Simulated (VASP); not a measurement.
# LiTlS2 (P3m1) in VASP: a series of runs

The runs below take LiTlS2 through single point, with r2SCAN, PBE.

All numbers are computed with VASP 6.6.1; they aren't measurements. Logs are shortened: lines on timing, memory, paths and dates and some standing lists are left out, and cuts for length are marked.

## (1) The cell of the first run

The structure is trigonal, space group P3m1 (No. 156). Conventional cell: a = 4.064 Å, b = 4.064 Å, c = 6.771 Å, α = 90.00°, β = 90.00°, γ = 120.00°. Within 3.2 Å of Li (site symmetry 3m) lie 4 S at 2.41 to 2.61 Å. Tl (site symmetry 3m) has 4 S at 2.42 to 2.64 Å within 3.2 Å. S (site symmetry 3m) has 1 Li at 2.61 Å and 3 Tl at 2.64 Å within 3.4 Å. S (site symmetry 3m) has 3 Li at 2.41 Å and 1 Tl at 2.42 Å within 3.2 Å.

## (2) Single point, r2SCAN (uniaxial z strain +1.2%)

File POSCAR:

```
LiTlS2
1.0
    4.0644549405      0.0000000000      0.0000000000
   -2.0322274702      3.5199212310      0.0000000000
    0.0000000000      0.0000000000      6.7714558855
Li Tl S
1 1 2
Direct
    0.3333333333      0.6666666667     -0.0298026053
    0.6666666667      0.3333333333      0.5334260448
    0.3333333333      0.6666666667      0.3561740420
    0.6666666667      0.3333333333      0.8902025186
```

File INCAR.step1:

```
  PREC = Accurate
  ENCUT = 520
  ISMEAR = -1
  SIGMA = 0.02
  LREAL = F
  LASPH = T
  NELM = 100
  NBANDS = 22
  GGA = PE
  ALGO = Normal
  EDIFF = 1E-4
  LWAVE = T
  LCHARG = F
```

File INCAR.step2:

```
  PREC = Accurate
  ENCUT = 520
  EDIFF = 1E-7
  ISMEAR = -1
  SIGMA = 0.02
  LREAL = F
  LASPH = T
  NELM = 100
  ALGO = Normal
  ISIF = 2
  LWAVE = F
  LCHARG = T
  METAGGA = R2SCAN
  LMIXTAU = T
  LELF = T
  LVHAR = T
  NBANDS = 22
  ISTART = 1
```

File KPOINTS:

```
Automatic mesh
0
Gamma
  12 12 4
```

Potentials or basis: VASP PAW PBE potentials, release 64 (Li_sv, Tl_d, S).

Launch:

```
$ cat potpaw_PBE.64/Li_sv/POTCAR potpaw_PBE.64/Tl_d/POTCAR potpaw_PBE.64/S/POTCAR > POTCAR
$ cp INCAR.step1 INCAR
$ mpirun -np 1 vasp_std > vasp.out
$ cp INCAR.step2 INCAR
$ mpirun -np 1 vasp_std > vasp.out
```

OUTCAR:

```text
PREC = Accurate
   ENCUT = 520
   EDIFF = 1E-7
   ISMEAR = -1
   LREAL = F
   LASPH = T
   NELM = 100
   ISIF = 2
   METAGGA = R2SCAN
   ISTART = 1

 ion  position               nearest neighbor table
   1  0.333  0.667  0.970-   4 2.41   4 2.41   4 2.41   3 2.61
   2  0.667  0.333  0.533-   4 2.42   3 2.64   3 2.64   3 2.64
   3  0.333  0.667  0.356-   1 2.61   2 2.64   2 2.64   2 2.64
   4  0.667  0.333  0.890-   1 2.41   1 2.41   1 2.41   2 2.42

  LATTYP: Found a hexagonal cell.
 ALAT       =     4.0644549405
 C/A-ratio  =     1.6660181955

  Lattice vectors:

 A1 = (   4.0644549405,   0.0000000000,   0.0000000000)
 A2 = (  -2.0322274702,   3.5199212310,   0.0000000000)
 A3 = (   0.0000000000,   0.0000000000,   6.7714558855)

Analysis of symmetry for initial positions (statically):
=====================================================================
 Subroutine PRICEL returns:
 Original cell was already a primitive cell.

 Routine SETGRP: Setting up the symmetry group for a
 hexagonal supercell.

 Subroutine GETGRP returns: Found  6 space group operations
 (whereof  6 operations were pure point group operations)
 out of a pool of 24 trial point group operations.

The static configuration has the point symmetry C_3v.

Analysis of symmetry for dynamics (positions and initial velocities):
=====================================================================
 Subroutine PRICEL returns:
 Original cell was already a primitive cell.

 Routine SETGRP: Setting up the symmetry group for a
 hexagonal supercell.

 Subroutine GETGRP returns: Found  6 space group operations
 (whereof  6 operations were pure point group operations)
 out of a pool of 24 trial point group operations.

The dynamic configuration has the point symmetry C_3v.

 Subroutine INISYM returns: Found  6 space group operations
 (whereof  6 operations are pure point group operations),
 and found     1 'primitive' translations

----------------------------------------------------------------------------------------

                                     Primitive cell

  volume of cell :      96.8762

  direct lattice vectors                    reciprocal lattice vectors
     4.064454941  0.000000000  0.000000000     0.246035450  0.142048633  0.000000000
    -2.032227470  3.519921231  0.000000000     0.000000000  0.284097266  0.000000000
     0.000000000  0.000000000  6.771455885     0.000000000  0.000000000  0.147678729

  length of vectors
     4.064454941  4.064454940  6.771455885     0.284097266  0.284097266  0.147678729

  position of ions in fractional coordinates (direct lattice)
     0.333333333  0.666666667  0.970197395
     0.666666667  0.333333333  0.533426045
     0.333333333  0.666666667  0.356174042
     0.666666667  0.333333333  0.890202519

  ion indices of the primitive-cell ions
   primitive index   ion index
                 1           1
                 2           2
                 3           3
                 4           4

----------------------------------------------------------------------------------------

 KPOINTS: Automatic mesh

Automatic generation of k-mesh.
 Grid dimensions read from file:
 generate k-points for:   12   12    4

 Generating k-lattice:

  Cartesian coordinates                     Fractional coordinates (reciprocal lattice)
     0.020502954  0.011837386  0.000000000     0.083333333  0.000000000  0.000000000
     0.000000000  0.023674772  0.000000000     0.000000000  0.083333333  0.000000000
     0.000000000  0.000000000  0.036919682     0.000000000  0.000000000  0.250000000

  Length of vectors
     0.023674772  0.023674772  0.036919682

  Shift w.r.t. Gamma in fractional coordinates (k-lattice)
     0.000000000  0.000000000  0.000000000

 Subroutine IBZKPT returns following result:
 ===========================================

 Found     69 irreducible k-points:

 Following reciprocal coordinates:
            Coordinates               Weight
  0.000000  0.000000  0.000000      1.000000
  0.083333  0.000000  0.000000      6.000000
  0.166667  0.000000  0.000000      6.000000
  0.250000  0.000000  0.000000      6.000000
  0.333333  0.000000  0.000000      6.000000
  0.416667  0.000000  0.000000      6.000000
[... 16 lines left out ...]
  0.166667  0.000000  0.250000      6.000000
  0.000000  0.166667  0.250000      6.000000
 [... further k-points ...]
   k-points           NKPTS =     69   k-points in BZ     NKDIM =     69   number of bands    NBANDS=     22
   number of dos      NEDOS =    301   number of ions     NIONS =      4
   total plane-waves  NPLWV =  45000
   dimension x,y,z NGX =    30 NGY =   30 NGZ =   50
   dimension x,y,z NGXF=    60 NGYF=   60 NGZF=  100
   ions per type =               1   1   2
   NGX,Y,Z   is equivalent  to a cutoff of  12.27, 12.27, 12.28 a.u.
   NGXF,Y,Z  is equivalent  to a cutoff of  24.54, 24.54, 24.55 a.u.
 SYSTEM =  unknown system
   PREC   = accura    normal or accurate (medium, high low for compatibility)
   ISTART =      1    job   : 0-new  1-cont  2-samecut
   ICHARG =      0    charge: 1-file 2-atom 10-const
   ISPIN  =      1    spin polarized calculation?
   LNONCOLLINEAR =      F non collinear calculations
   LSORBIT =      F    spin-orbit coupling
   LASPH  =      T    aspherical Exc in radial PAW
   ENCUT  =  520.0 eV  38.22 Ry    6.18 a.u.   7.56  7.56 12.59*2*pi/ulx,y,z
   NELM   =    100;   NELMIN=  2; NELMDL=  0     # of ELM steps
   EDIFF  = 0.1E-06   stopping-criterion for ELM
   LREAL  =      F    real-space projection
   EDIFFG = 0.1E-05   stopping-criterion for IOM
   NSW    =      0    number of steps for IOM
   IBRION =     -1    ionic relax: 0-MD 1-quasi-New 2-CG
   NFREE  =      0    steps in history (QN), initial steepest desc. (CG)
   ISIF   =      2    stress and relaxation
   ISYM   =      2    0-nonsym 1-usesym 2-fastsym
   POTIM  = 0.5000    time-step for ionic-motion
   TEBEG  =    0.0;   TEEND  =   0.0 temperature during run
   PSTRESS=    0.0 pullay stress
   NELECT =      28.0000    total number of electrons
   NUPDOWN=      -1.0000    fix difference up-down
   EMIN   =  10.00;   EMAX   =-10.00  energy-range for DOS
   EFERMI =   0.00;   METHOD = LEGACY
   ISMEAR =    -1;   SIGMA  =   0.02  broadening in eV -4-tet -1-fermi 0-gaus
   EFERMI_NEDOS =   21; number of points for ismear=-14 and -15
   IALGO  =     38    algorithm
   IMIX   =      4    mixing-type and parameters
     AMIX     =   0.40;   BMIX     =  1.00
     AMIX_MAG =   1.60;   BMIX_MAG =  1.00
  volume/ion in A,a.u.               =      24.22       163.44
  Fermi-wavevector in a.u.,A,eV,Ry     =   1.082402  2.045442 15.940492  1.171593
  Thomas-Fermi vector in A             =   2.218442
   LORBIT       =      0    0 simple, 1 ext, 2 COOP (PROOUT), +10 PAW based schemes
   METAGGA = R2SCAN    functional components
   LHFCALC =     F    Hartree Fock is set to
   AEXX    =    0.0000 exact exchange contribution
   IVDW    =     0    specifies the selected vdW correction
   LEPSILON=     F    determine dielectric tensor
   LRPA    =     F    only Hartree local field effects (RPA)
 non-spin polarized calculation
  energy-cutoff  :      520.00
  volume of cell :       96.88
 maximum number of plane-waves:      2635
   NGX = 15   NGY = 15   NGZ = 25

 number of electron      28.0000005 magnetization

 Free energy of the ion-electron system (eV)
  ---------------------------------------------------
  ext. energy  EPLUGINS =         0.00000000
  ---------------------------------------------------
  free energy    TOTEN  =       -74.38546204 eV

  energy without entropy =      -74.38546166  energy(sigma->0) =      -74.38546185

 E-fermi :   2.2712     XC(G=0):  -9.0257

 val. band max:        2.0763824779   @ k =   0.0000   0.0000   0.0000
 cond. band min:       2.4363932113   @ k =   0.0000   0.0000   0.0000
 fundamental gap:      0.3600107334
 Fermi energy:         2.2711510255

 k-point     1 :       0.0000    0.0000    0.0000
  band No.  band energies     occupation
      1     -43.3441      2.00000
      2     -11.2783      2.00000
      3     -10.4417      2.00000
      4      -9.3644      2.00000
      5      -9.3644      2.00000
      6      -9.1339      2.00000
[... 14 lines left out ...]
     21      11.0311      0.00000
     22      11.2566      0.00000

 k-point     2 :       0.0833    0.0000    0.0000
  band No.  band energies     occupation
      1     -43.3441      2.00000
      2     -11.2642      2.00000
      3     -10.4350      2.00000
      4      -9.3558      2.00000
      5      -9.3344      2.00000
      6      -9.1362      2.00000
[... 14 lines left out ...]
     21      11.1711      0.00000
     22      11.2027      0.00000

 k-point     3 :       0.1667    0.0000    0.0000
  band No.  band energies     occupation
      1     -43.3440      2.00000
      2     -11.2294      2.00000
      3     -10.4159      2.00000
      4      -9.3336      2.00000
      5      -9.2515      2.00000
      6      -9.1302      2.00000
[... 14 lines left out ...]
     21      10.9847      0.00000
     22      11.6775      0.00000

 k-point     4 :       0.2500    0.0000    0.0000
  band No.  band energies     occupation
      1     -43.3438      2.00000
      2     -11.1903      2.00000
      3     -10.3883      2.00000
      4      -9.3079      2.00000
      5      -9.2043      2.00000
      6      -9.1164      2.00000
[... 14 lines left out ...]
     21      11.0143      0.00000
     22      11.9783      0.00000

 k-point     5 :       0.3333    0.0000    0.0000
  band No.  band energies     occupation
      1     -43.3436      2.00000
      2     -11.1608      2.00000
      3     -10.3589      2.00000
      4      -9.2890      2.00000
      5      -9.2109      2.00000
      6      -9.0969      2.00000
[... 14 lines left out ...]
     21      11.2479      0.00000
     22      12.3358      0.00000

 k-point     6 :       0.4167    0.0000    0.0000
  band No.  band energies     occupation
      1     -43.3435      2.00000
      2     -11.1448      2.00000
      3     -10.3366      2.00000
      4      -9.2797      2.00000
      5      -9.2209      2.00000
      6      -9.0774      2.00000
[... 14 lines left out ...]
     21      11.3523      0.00000
     22      12.7429      0.00000

 k-point     7 :       0.5000    0.0000    0.0000
  band No.  band energies     occupation
      1     -43.3435      2.00000
      2     -11.1400      2.00000
      3     -10.3283      2.00000
      4      -9.2771      2.00000
      5      -9.2248      2.00000
      6      -9.0693      2.00000
[... 324 lines left out ...]
      6      -9.1340      2.00000
[... 14 lines left out ...]
     21      10.8513      0.00000
     22      10.8515      0.00000

 k-point    21 :       0.0833    0.0000    0.2500
  band No.  band energies     occupation
      1     -43.3441      2.00000
      2     -11.2511      2.00000
      3     -10.4226      2.00000
      4      -9.3558      2.00000
      5      -9.3334      2.00000
      6      -9.1362      2.00000
[... 14 lines left out ...]
     21      10.9884      0.00000
     22      11.2079      0.00000

 k-point    22 :       0.0000    0.0833    0.2500
  band No.  band energies     occupation
      1     -43.3441      2.00000
      2     -11.2511      2.00000
      3     -10.4226      2.00000
      4      -9.3559      2.00000
      5      -9.3331      2.00000
      6      -9.1363      2.00000
[... 14 lines left out ...]
     21      11.0369      0.00000
     22      11.1732      0.00000

 k-point    23 :       0.1667    0.0000    0.2500
  band No.  band energies     occupation
      1     -43.3440      2.00000
      2     -11.2192      2.00000
      3     -10.4023      2.00000
      4      -9.3336      2.00000
      5      -9.2491      2.00000
      6      -9.1284      2.00000
[... 14 lines left out ...]
     21      11.3471      0.00000
     22      11.3995      0.00000

 k-point    24 :       0.0000    0.1667    0.2500
  band No.  band energies     occupation
      1     -43.3440      2.00000
      2     -11.2195      2.00000
      3     -10.4021      2.00000
      4      -9.3337      2.00000
      5      -9.2470      2.00000
      6      -9.1291      2.00000
[... 14 lines left out ...]
     21      11.4724      0.00000
     22      11.4991      0.00000

 [... further k-points ...]

------------------------ aborting loop because EDIFF is reached ----------------------------------------

  FORCE on cell =-STRESS in cart. coord.  units (eV):
  Direction    XX          YY          ZZ          XY          YZ          ZX
  --------------------------------------------------------------------------------------
  -------------------------------------------------------------------------------------
  Total       -0.1766993     -0.1766993     -0.4806731     -0.0000000     -0.0000000      0.0000000
  in kB       -2.9223224     -2.9223224     -7.9495607     -0.0000000     -0.0000000      0.0000000
  external PRESSURE =      -4.5980685 kB  Pullay stress =       0.0000000 kB

 VOLUME and BASIS-vectors are now :
 -----------------------------------------------------------------------------
  energy-cutoff  :      520.00
  volume of cell :       96.88
      direct lattice vectors                 reciprocal lattice vectors
     4.064454941  0.000000000  0.000000000     0.246035450  0.142048633  0.000000000
    -2.032227470  3.519921231  0.000000000     0.000000000  0.284097266  0.000000000
     0.000000000  0.000000000  6.771455885     0.000000000  0.000000000  0.147678729

 POSITION                                       TOTAL-FORCE (eV/Angst)
 -----------------------------------------------------------------------------------
     -0.00000      2.34661      6.56965         0.000000      0.000000     -0.012213
      2.03223      1.17331      3.61207         0.000000     -0.000000      0.043601
     -0.00000      2.34661      2.41182        -0.000000     -0.000000     -0.010171
      2.03223      1.17331      6.02797         0.000000     -0.000000     -0.021217
 -----------------------------------------------------------------------------------
    total drift:                                0.000000     -0.000000     -0.031636

  FREE ENERGIE OF THE ION-ELECTRON SYSTEM (eV)
  ---------------------------------------------------
  free  energy   TOTEN  =       -74.3854620386 eV

  energy  without entropy=      -74.3854616608  energy(sigma->0) =      -74.38546185
```

Run time: 5.7 min. Hardware: 1 thread of Intel Xeon 6975P-C (Granite Rapids), shared host; peak memory 0.31 GiB.

What came out:

```
Free energy            : -74.3855 eV
Largest force          : 0.044 eV/Å
Band gap on the k mesh : 0.36 eV
```

Forces in eV/Å, atoms in the order of the input:
```
Li   0.000  0.000 -0.012
Tl   0.000  0.000  0.044
S    0.000  0.000 -0.010
S    0.000  0.000 -0.021
```

Caveat: the cell differs from its parent crystal (uniaxial z strain +1.2%); the cutoff is under 1.25 times the usual one of these potentials, so pressure, stress and relaxed cells hold a basis-set (Pulay) error; the PAW data sets were made with another functional, which shifts forces and pressure a little; spin-orbit coupling is left out, which moves the levels of the heavy elements.

## (3) Single point, PBE (uniaxial z strain +1.2%)

File INCAR:

```
PREC = Accurate ; ENCUT = 520
EDIFF = 1E-7 ; ISMEAR = -1
SIGMA = 0.02 ; LREAL = False
LASPH = True ; NELM = 100
ALGO = Fast ; ISIF = 2
LWAVE = False ; LCHARG = False
GGA = PE ; NBANDS = 22
```

KPOINTS is that of step 2.

POSCAR is that of step 2.

Potentials or basis: VASP PAW PBE potentials, release 64 (Li_sv, Tl_d, S).

Launch:

```
$ cat potpaw_PBE.64/Li_sv/POTCAR potpaw_PBE.64/Tl_d/POTCAR potpaw_PBE.64/S/POTCAR > POTCAR
$ mpirun -np 1 vasp_std > vasp.out
```

It took 2 min on 1 thread of Intel Xeon 6975P-C (Granite Rapids), shared host; peak memory 0.29 GiB.

Results (log left out):

- Free energy: -14.6516 eV
- Largest force: 0.185 eV/Å
- Band gap on the k mesh: 0.09 eV

Forces on the atoms (eV/Å):
```
Li   0.000  0.000 -0.019
Tl   0.000  0.000 -0.019
S    0.000  0.000 -0.147
S    0.000  0.000  0.185
```

Levels at points of the mesh, in eV from the valence-band top:
| k point | band 10 | band 11 | band 12 | band 13 | band 14 | band 15 | band 16 | band 17 | band 18 | band 19 |
| --- | --- | --- | --- | --- | --- | --- | --- | --- | --- | --- |
| (0.00, 0.00, 0.00) | -1.22 | -1.22 | -0.65 | 0.00 | 0.00 | 0.09 | 4.78 | 5.77 | 5.77 | 6.79 |
| (0.50, 0.00, 0.00) | -3.06 | -2.12 | -1.82 | -1.72 | -0.41 | 1.85 | 4.15 | 5.71 | 6.08 | 7.75 |
| (0.00, 0.00, 0.50) | -1.96 | -1.16 | -1.16 | -0.09 | -0.09 | 1.23 | 4.89 | 5.73 | 5.73 | 6.39 |
| (0.50, 0.00, 0.50) | -2.85 | -2.01 | -1.78 | -1.24 | -0.61 | 1.60 | 3.42 | 5.59 | 6.71 | 6.78 |

Caveat: the cell differs from its parent crystal (uniaxial z strain +1.2%); the cutoff is under 1.25 times the usual one of these potentials, so pressure, stress and relaxed cells hold a basis-set (Pulay) error; spin-orbit coupling is left out, which moves the levels of the heavy elements. A k mesh can miss the band edges.
